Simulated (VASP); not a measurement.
Zn, 4 atoms in the cell. It takes space group P6_3/mmc (No. 194, hexagonal). Conventional cell: a = 2.739 Å, b = 2.739 Å, c = 8.703 Å, α = 90.00°, β = 90.00°, γ = 120.00°. Within 3.5 Å of Zn (site symmetry -3m) lie 12 Zn at 2.69 to 2.74 Å. Zn (site symmetry -6m2) has 12 Zn at 2.69 to 2.74 Å within 3.5 Å. 

```yaml
Program: VASP 6.6.1
Task: single point
Functional: r2SCAN
Potentials_or_basis: VASP PAW PBE potentials, release 64 (Zn)
Cutoff: 520 eV
k_mesh: 12 × 12 × 4
Occupations: gaussian, width 0.1 eV
Spin: no spin polarisation
Dipole_correction: no
Further_INCAR_settings: ALGO = Normal; EDIFF = 1e-07; NBANDS = 32
```

Potentials or basis: VASP PAW PBE potentials, release 64 (Zn).

The run is started by

```sh
$ cat potpaw_PBE.64/Zn/POTCAR > POTCAR
$ cp INCAR.step1 INCAR
$ mpirun -np 1 vasp_std > vasp.out
$ cp INCAR.step2 INCAR
$ mpirun -np 1 vasp_std > vasp.out
```

Hardware: 1 thread of AMD EPYC 7571 (shared host).

Task: Estimate the wall time of this run.

Result: Wall time 25 min on 1 thread of AMD EPYC 7571, on a shared host, peak memory 0.19 GiB. Counts: k points 57.
